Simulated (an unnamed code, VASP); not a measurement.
**Si2Sn5 in VASP and in the unnamed code**

File INCAR:

```
PREC = Accurate
ENCUT = 600
EDIFF = 1E-6
ISMEAR = 0
SIGMA = 0.2
LREAL = F
LASPH = T
NELM = 80
ALGO = Fast
ISIF = 3
LWAVE = F
LCHARG = F
GGA = PE
IBRION = 2
NSW = 36
EDIFFG = -0.08
```

KPOINTS

```
regular mesh
0
Gamma
  4 4 2
```

The input POSCAR:

```
Si2Sn5
1.0
    4.6957298900      0.0000000000      0.0000000000
    0.0000000000      4.6957298900      0.0000000000
    0.0000000000      0.0000000000      9.0638554900
Si Sn
2 5
Direct
    0.5000000000      0.5000000000      0.9458617300
    0.5000000000      0.5000000000      0.5472211200
    0.0000000000      0.5000000000      0.1747051800
    0.5000000000      0.0000000000      0.1747051800
    0.0000000000      0.5000000000      0.7238756300
    0.5000000000      0.0000000000      0.7238756300
    0.5000000000      0.5000000000      0.1619120600
```

Input for the unnamed code:

```yaml
crystal:
  lattice:
    - [4.69572989, 0.0, 0.0]
    - [0.0, 4.69572989, 0.0]
    - [0.0, 0.0, 9.06385549]
  atoms:
    - { symbol: Si, position: [0.5, 0.5, 0.94586173] }
    - { symbol: Si, position: [0.5, 0.5, 0.54722112] }
    - { symbol: Sn, position: [0.0, 0.5, 0.17470518] }
    - { symbol: Sn, position: [0.5, 0.0, 0.17470518] }
    - { symbol: Sn, position: [0.0, 0.5, 0.72387563] }
    - { symbol: Sn, position: [0.5, 0.0, 0.72387563] }
    - { symbol: Sn, position: [0.5, 0.5, 0.16191206] }
basis:
  ecutwfc: 420
kpoints:
  mp_grid: { grid: [4, 4, 2] }
hamiltonian:
  xc: pbe
scf:
  occupations: { method: gaussian, width: 0.2 }
  lower_state_search: "off"
output:
  forces: true
  stress: true
  eigenvalues: true
relax:
  adjacent_minimum: "off"
  f_tol: 0.08
  max_steps: 16
  cell: { stress_tol: 0.8 }
```

Alike in both runs: task relaxation of cell and atoms; functional PBE; k mesh 4 × 4 × 2; occupations gaussian, width 0.2 eV; no spin polarisation.

|  | VASP | unnamed code |
| --- | --- | --- |
| version | VASP 6.6.1 | unnamed code |
| potentials or method | VASP PAW PBE potentials, release 64 (Si, Sn_d) | scalar-relativistic, plane waves, PAW |
| plane-wave cutoff (eV) | 600 | 420 |
| valence electrons in the cell | 78 | 78 |

```tsv
	VASP	unnamed code	unnamed code less VASP
gap on the k mesh at the Fermi level, each at its own relaxed structure (eV)	none	none	-
relaxed volume (Å³/atom)	32.11	32.21	+0.100
relaxed length of the cell vector where the two differ most in proportion (Å)	5.051	5.061	+0.0103
```

A gap of «none» marks a metal or a gap that the smearing closes.

How long it took:

|  | VASP | unnamed code |
| --- | --- | --- |
| wall time | not given | 134 s |
| run on | 1 core | 1 thread |
| processor | Intel Xeon Platinum 8488C (Sapphire Rapids) | Intel Xeon Platinum 8259CL (Skylake/Cascade Lake) |
| launch command | `mpirun -np 1 vasp_std > vasp.out` | `dft run input.yaml --threads 1 --pin off --max-ram 2560MiB --backend cpu --events-out ev --progress --plain --runs-dir out` |

Each run was timed once on a host shared with other jobs, which can slow it. The unnamed code's time covers its whole relaxation, of 14 steps. The unnamed code was a development build.
